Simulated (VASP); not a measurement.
# Nb32H (a cell with a defect) in VASP: notebook

The runs below take Nb32H (a cell with a defect) through single point, with PBE.

All numbers are computed with VASP 6.6.1; they aren't measurements. Logs are shortened: lines on timing, memory, paths and dates and some standing lists are left out, and cuts for length are marked.

### 1 The cell of the first run

The cell holds a defect, 33 atoms: a = 9.365 Å, b = 9.365 Å, c = 9.365 Å, α = 60.00°, β = 60.00°, γ = 60.00°.

### 2 Single point, PBE

INCAR reads:

```
SYSTEM = Nb32H
PREC     = Accurate       ! precision mode
ENCUT    = 520            ! plane-wave cutoff, eV
EDIFF    = 1E-6           ! SCF threshold, eV
ISMEAR   = 0              ! smearing method
SIGMA    = 0.1            ! smearing width, eV
LREAL    = Auto         
LASPH    = .True.         ! aspherical terms in the spheres
NELM     = 100            ! most SCF steps
ALGO     = Normal         ! electronic algorithm
ISIF     = 2              ! what is computed and relaxed
LWAVE    = .False.        ! write WAVECAR
LCHARG   = .False.        ! write CHGCAR
GGA      = PE             ! functional
NBANDS   = 230            ! bands
LUSENCCL = .False.
```

KPOINTS reads:

```
regular mesh
0
Gamma
  3 3 3
  0 0 0
```

POSCAR reads:

```
Nb32H
1.0
    6.6222320028      6.6222320028      0.0000000000
    6.6222320028      0.0000000000     -6.6222320028
    0.0000000000      6.6222320028     -6.6222320028
Nb H
32 1
Direct
    0.0000533053      0.5002129189      0.4997694129
    0.1259508878      0.6239261926      0.6237178036
    0.2515763566      0.7481077374      0.7480369153
    0.3880829000      0.8638946805      0.8677001950
   -0.0012729847      0.5014543433      0.0020459869
    0.1248770807      0.6258148307      0.1240418638
    0.2494317625      0.7503604522      0.2496217286
    0.3747005540      0.8747718288      0.3748468793
   -0.0015293937      0.0022413893      0.5018588897
    0.1251049495      0.1243112594      0.6251555364
    0.2489639444      0.2482394152      0.7517423125
    0.3742469305      0.3750682548      0.8743638093
   -0.0067676578     -0.0005564589      0.0005372811
    0.1196966521      0.1322795697      0.1360840272
    0.2490792378      0.2526665480      0.2525173536
    0.3736135338      0.3762630936      0.3760542516
    0.4981394488      0.5001152177      0.4998656040
    0.6274466824      0.6225000118      0.6216059024
    0.7542839028      0.7474617316      0.7473120842
    0.8734609415      0.8747390604      0.8743301348
    0.5025903651      0.4981223851     -0.0022620772
    0.6243391198      0.6251343200      0.1252087664
    0.7491135916      0.7514643096      0.2485177202
    0.8747518960      0.8759407701      0.3741658400
    0.5022466743     -0.0020660708      0.4985272335
    0.6236982483      0.1256175410      0.6249135485
    0.7489397076      0.2494339521      0.7505480777
    0.8745903945      0.3748247568      0.8756699399
    0.5008322720     -0.0001297901      0.0001115183
    0.6225486359      0.1256507624      0.1252422899
    0.7477386775      0.2519451145      0.2518739904
    0.8715741154      0.3783752969      0.3774814895
    0.1966457834      0.0221778699      0.9778008377
```

Potentials or basis: VASP PAW PBE potentials, release 64 (Nb_sv, H).

Started as:

```sh
$ cat potpaw_PBE.64/Nb_sv/POTCAR potpaw_PBE.64/H/POTCAR > POTCAR
$ mpirun -np 1 vasp_std > vasp.out
```

OUTCAR:

```text
SYSTEM = Nb32H
   PREC = Accurate
   ENCUT = 520
   EDIFF = 1E-6
   ISMEAR = 0
   LREAL = Auto
   LASPH = .True.
   NELM = 100
   ISIF = 2
   GGA = PE

 ion  position               nearest neighbor table
   1  0.000  0.500  0.500-  32 2.85  18 2.85   2 2.86  16 2.86   6 2.87  24 2.87  28 2.87  10 2.87

   2  0.126  0.624  0.624-  19 2.84  17 2.85   1 2.86   7 2.86   3 2.86  11 2.87   9 2.89   5 2.89

   3  0.252  0.748  0.748-   4 2.85  12 2.85   8 2.85   2 2.86  18 2.87   6 2.88  10 2.88  20 2.89
[... 55 lines left out ...]
  31  0.748  0.252  0.252-  14 2.85  26 2.85  22 2.85  16 2.86  32 2.87  24 2.88  28 2.88  30 2.89

  32  0.872  0.378  0.377-   1 2.85  27 2.85  23 2.85  17 2.86   5 2.87  31 2.87   9 2.88  15 2.89

  33  0.197  0.022  0.978-   4 1.87  14 1.87  13 1.92

  LATTYP: Found a face centered cubic cell.
 ALAT       =    13.2444640056

  Lattice vectors:

 A1 = (   6.6222320028,   6.6222320028,   0.0000000000)
 A2 = (   6.6222320028,   0.0000000000,  -6.6222320028)
 A3 = (   0.0000000000,   6.6222320028,  -6.6222320028)

Analysis of symmetry for initial positions (statically):
=====================================================================
 Subroutine PRICEL returns:
 Original cell was already a primitive cell.

 Routine SETGRP: Setting up the symmetry group for a
 face centered cubic supercell.

 Subroutine GETGRP returns: Found  2 space group operations
 (whereof  1 operations were pure point group operations)
 out of a pool of 48 trial point group operations.

The static configuration has the point symmetry C_1 .
 The point group associated with its full space group is C_1h.

Analysis of symmetry for dynamics (positions and initial velocities):
=====================================================================
 Subroutine PRICEL returns:
 Original cell was already a primitive cell.

 Routine SETGRP: Setting up the symmetry group for a
 face centered cubic supercell.

 Subroutine GETGRP returns: Found  2 space group operations
 (whereof  1 operations were pure point group operations)
 out of a pool of 48 trial point group operations.

The dynamic configuration has the point symmetry C_1 .
 The point group associated with its full space group is C_1h.

 Subroutine INISYM returns: Found  2 space group operations
 (whereof  1 operations are pure point group operations),
 and found     1 'primitive' translations
[... 145 lines left out ...]
   NSW    =      0    number of steps for IOM
   IBRION =     -1    ionic relax: 0-MD 1-quasi-New 2-CG
   NFREE  =      0    steps in history (QN), initial steepest desc. (CG)
   ISIF   =      2    stress and relaxation
   ISYM   =      2    0-nonsym 1-usesym 2-fastsym
   POTIM  = 0.5000    time-step for ionic-motion
   TEBEG  =    0.0;   TEEND  =   0.0 temperature during run
   PSTRESS=    0.0 pullay stress
   NELECT =     417.0000    total number of electrons
   NUPDOWN=      -1.0000    fix difference up-down
   EMIN   =  10.00;   EMAX   =-10.00  energy-range for DOS
   EFERMI =   0.00;   METHOD = LEGACY
   ISMEAR =     0;   SIGMA  =   0.10  broadening in eV -4-tet -1-fermi 0-gaus
   EFERMI_NEDOS =   21; number of points for ismear=-14 and -15
   IALGO  =     38    algorithm
   IMIX   =      4    mixing-type and parameters
     AMIX     =   0.40;   BMIX     =  1.00
     AMIX_MAG =   1.60;   BMIX_MAG =  1.00
  volume/ion in A,a.u.               =      17.60       118.78
  Fermi-wavevector in a.u.,A,eV,Ry     =   1.465905  2.770159 29.237248  2.148877
  Thomas-Fermi vector in A             =   2.581706
   LORBIT       =      0    0 simple, 1 ext, 2 COOP (PROOUT), +10 PAW based schemes
   GGA     = PE    functional components
   LHFCALC =     F    Hartree Fock is set to
   AEXX    =    0.0000 exact exchange contribution
   IVDW    =     0    specifies the selected vdW correction
   LEPSILON=     F    determine dielectric tensor
   LRPA    =     F    only Hartree local field effects (RPA)
 non-spin polarized calculation
 Gauss-broadening in eV      SIGMA  =   0.10
  energy-cutoff  :      520.00
  volume of cell :      580.82
 maximum number of plane-waves:     15649
 NGX is ok and might be reduce to    70

 number of electron     417.0000000 magnetization

 Free energy of the ion-electron system (eV)
  ---------------------------------------------------
  ext. energy  EPLUGINS =         0.00000000
  ---------------------------------------------------
  free energy    TOTEN  =      -330.87972668 eV

  energy without entropy =     -330.70572698  energy(sigma->0) =     -330.79272683

 E-fermi :  11.1004     XC(G=0): -12.4763

 val. band max:       11.0874807105   @ k =   0.3333   0.0000  -0.3333
 cond. band min:      11.1098799630   @ k =   0.0000  -0.3333   0.3333
 fundamental gap:      0.0223992525
 Fermi energy:        11.1004141837

 k-point     1 :       0.0000    0.0000    0.0000
  band No.  band energies     occupation
      1     -43.2773      2.00000
      2     -43.1541      2.00000
      3     -43.1444      2.00000
      4     -43.1332      2.00000
      5     -43.1291      2.00000
      6     -43.1220      2.00000
[... 2219 lines left out ...]
    219      11.4785      0.00000
    220      11.9645      0.00000
 [bands above 220 left out]

------------------------ aborting loop because EDIFF is reached ----------------------------------------

  FORCE on cell =-STRESS in cart. coord.  units (eV):
  Direction    XX          YY          ZZ          XY          YZ          ZX
  --------------------------------------------------------------------------------------
  -------------------------------------------------------------------------------------
  Total       -1.0869123     -0.6372587      1.4788409      0.6907533      0.0000000      0.0000000
  in kB       -2.9982092     -1.7578555      4.0793302      1.9054186      0.0000000      0.0000000
  external PRESSURE =      -0.2255781 kB  Pullay stress =       0.0000000 kB

 VOLUME and BASIS-vectors are now :
 -----------------------------------------------------------------------------
  energy-cutoff  :      520.00
  volume of cell :      580.82
      direct lattice vectors                 reciprocal lattice vectors
     6.622232003  6.622232003  0.000000000     0.075503244  0.075503244  0.075503244
     6.622232003  0.000000000 -6.622232003     0.075503244 -0.075503244 -0.075503244
     0.000000000  6.622232003 -6.622232003    -0.075503244  0.075503244 -0.075503244

 POSITION                                       TOTAL-FORCE (eV/Angst)
 -----------------------------------------------------------------------------------
      3.31288      3.30994     -6.62211         0.005446      0.011389      0.000000
      4.96586      4.96448     -8.26219         0.001155      0.009725     -0.013548
      6.62014      6.61967     -9.90782        -0.014218     -0.002378      0.003467
      8.29089      8.31609    -11.46702        -0.040091      0.027190      0.012673
      9.93455      6.62735     -3.33430        -0.000217     -0.004297      0.001565
      4.97126      1.64840     -4.96572        -0.000436     -0.001994      0.000208
[... 25 lines left out ...]
      8.27746      8.27154     -5.00546        -0.007291     -0.001170      0.007774
      1.44910      7.77746     -6.62209         0.250521     -0.254047      0.000000
 -----------------------------------------------------------------------------------
    total drift:                                0.000117      0.001850      0.894447

  FREE ENERGIE OF THE ION-ELECTRON SYSTEM (eV)
  ---------------------------------------------------
  free  energy   TOTEN  =      -330.8797266794 eV

  energy  without entropy=     -330.7057269759  energy(sigma->0) =     -330.79272683
```

stdout:

```text
Offloading initialized ...    1 GPUs detected
 POSCAR found type information on POSCAR NbH
 POSCAR found :  2 types and      33 ions
 scaLAPACK will be used selectively (only on CPU)
 LDA part: xc-table for (Slater+PW92), standard interpolation
 POSCAR, INCAR and KPOINTS ok, starting setup
 FFT: planning ... GRIDC
 FFT: planning ... GRID_SOFT
 FFT: planning ... GRID
 WAVECAR not read
 entering main loop
```

It took 2.1 min on 1 × NVIDIA H100 80GB with 1 thread of Intel Xeon 8481C, shared host; peak memory 1.9 GiB.

Results:

| Item | Value |
| --- | --- |
| Free energy | -330.8797 eV |
| Pressure | 0.0 GPa |
| Largest force | 0.357 eV/Å |
| Band gap on the k mesh | zero (an odd number of electrons rules out a gap without spin polarisation) |

Forces on the atoms (eV/Å):
```
Nb   0.005  0.011  0.000
Nb   0.001  0.010 -0.014
Nb  -0.014 -0.002  0.003
Nb  -0.040  0.027  0.013
Nb   0.000 -0.004  0.002
Nb   0.000 -0.002  0.000
Nb  -0.016  0.036  0.000
Nb  -0.003  0.012 -0.006
Nb  -0.019  0.014 -0.003
Nb  -0.011  0.007  0.005
Nb  -0.012  0.013  0.000
Nb  -0.002  0.002 -0.004
Nb  -0.026  0.007  0.000
Nb  -0.040  0.027 -0.013
Nb   0.000  0.010  0.002
Nb   0.001  0.010  0.014
Nb  -0.016 -0.004  0.000
Nb  -0.007 -0.001 -0.008
Nb   0.000  0.010 -0.002
Nb   0.004  0.012 -0.003
Nb  -0.019  0.014  0.003
Nb  -0.003  0.012  0.006
Nb   0.005 -0.001  0.000
Nb   0.000 -0.002  0.000
Nb   0.000 -0.004 -0.002
Nb  -0.002  0.002  0.004
Nb  -0.007  0.004  0.000
Nb  -0.011  0.007 -0.005
Nb   0.002  0.021  0.000
Nb   0.004  0.012  0.003
Nb  -0.014 -0.002 -0.003
Nb  -0.007 -0.001  0.008
H    0.251 -0.254  0.000
```

Stress tensor (GPa, compression positive):
```
-0.30  0.19  0.00
 0.19 -0.18  0.00
 0.00  0.00  0.41
```

### 3 Single point, PBE

INCAR reads:

```
  ALGO = Normal
  EDIFF = 1E-6
  ENCUT = 520
  GGA = PE
  ISIF = 2
  ISMEAR = 0
  LASPH = T
  LCHARG = F
  LREAL = Auto
  LUSENCCL = F
  LWAVE = F
  NBANDS = 230
  NELM = 80
  PREC = Accurate
  SIGMA = 0.1
```

KPOINTS reads:

```
k-points
0
Gamma
  3 3 3
```

POSCAR reads:

```
Nb32H
1.0
    6.6222320028      6.6222320028      0.0000000000
    6.6222320028      0.0000000000     -6.6222320028
    0.0000000000      6.6222320028     -6.6222320028
Nb H
32 1
Direct
    0.0000533053      0.4997694129      0.5002129189
    0.1259508878      0.6237178036      0.6239261926
    0.2515763566      0.7480369153      0.7481077374
    0.3880829000      0.8677001950      0.8638946805
   -0.0015293937      0.5018588897      0.0022413893
    0.1251049495      0.6251555364      0.1243112594
    0.2489638689      0.7517423880      0.2482393397
    0.3742469305      0.8743638093      0.3750682548
   -0.0012729847      0.0020459869      0.5014543433
    0.1248770807      0.1240418638      0.6258148307
    0.2494317625      0.2496217286      0.7503604522
    0.3747004785      0.3748468038      0.8747719043
   -0.0067676578      0.0005372811     -0.0005564589
    0.1196966521      0.1360840272      0.1322795697
    0.2490792378      0.2525173536      0.2526665480
    0.3736135338      0.3760542516      0.3762630936
    0.4981394488      0.4998656040      0.5001152177
    0.6274466824      0.6216059024      0.6225000118
    0.7542839028      0.7473120842      0.7474617316
    0.8734608660      0.8743302104      0.8747391359
    0.5022466743      0.4985272335     -0.0020660708
    0.6236982483      0.6249135485      0.1256175410
    0.7489397076      0.7505480777      0.2494339521
    0.8745903945      0.8756699399      0.3748247568
    0.5025903651     -0.0022620772      0.4981223851
    0.6243391198      0.1252087664      0.6251343200
    0.7491135916      0.2485177202      0.7514643096
    0.8747518960      0.3741658400      0.8759407701
    0.5008322720      0.0001115183     -0.0001297901
    0.6225486359      0.1252422899      0.1256507624
    0.7477386775      0.2518739904      0.2519451145
    0.8715741154      0.3774814895      0.3783752969
    0.1966457834     -0.0221991618      1.0221778695
```

Potentials or basis: VASP PAW PBE potentials, release 64 (Nb_sv, H).

Started as:

```sh
$ cat potpaw_PBE.64/Nb_sv/POTCAR potpaw_PBE.64/H/POTCAR > POTCAR
$ mpirun -np 1 vasp_std > vasp.out
```

Wall time 2.2 min (1 × NVIDIA H100 80GB with 1 thread of Intel Xeon 8481C, shared host); peak memory 2 GiB.

The run converged. Its results:

- Free energy: -330.8797 eV
- Pressure: 0.0 GPa
- Largest force: 0.357 eV/Å
- Band gap on the k mesh: zero (an odd number of electrons rules out a gap without spin polarisation)

Forces on the atoms (eV/Å):
```
Nb   0.011  0.005  0.000
Nb   0.010  0.001 -0.014
Nb  -0.002 -0.014  0.003
Nb   0.027 -0.040  0.013
Nb   0.013 -0.019 -0.003
Nb   0.007 -0.011  0.005
Nb   0.013 -0.012  0.000
Nb   0.002 -0.002 -0.004
Nb  -0.004  0.000  0.002
Nb  -0.002  0.000  0.000
Nb   0.036 -0.017  0.000
Nb   0.012 -0.003 -0.006
Nb   0.007 -0.026  0.000
Nb   0.027 -0.040 -0.013
Nb   0.010  0.000  0.002
Nb   0.010  0.001  0.014
Nb  -0.004 -0.016  0.000
Nb  -0.001 -0.007 -0.008
Nb   0.010  0.000 -0.002
Nb   0.012  0.004 -0.003
Nb  -0.004  0.000 -0.002
Nb   0.002 -0.002  0.004
Nb   0.004 -0.007  0.000
Nb   0.007 -0.011 -0.005
Nb   0.013 -0.019  0.003
Nb   0.012 -0.003  0.006
Nb  -0.001  0.005  0.000
Nb  -0.002  0.000  0.000
Nb   0.021  0.002  0.000
Nb   0.012  0.004  0.003
Nb  -0.002 -0.014 -0.003
Nb  -0.001 -0.007  0.008
H   -0.254  0.251  0.000
```

Stress tensor (GPa, compression positive):
```
-0.18  0.19  0.00
 0.19 -0.30  0.00
 0.00  0.00  0.41
```

Levels at points of the mesh, in eV from the Fermi level:
```csv
k point,band 205,band 206,band 207,band 208,band 209,band 210,band 211,band 212
"(0.00, 0.00, 0.00)",-1.04,-1.02,-1.00,-1.00,-0.99,0.35,0.36,0.37
```

The gap in the log of VASP goes by the Fermi energy; the results here count the filled bands.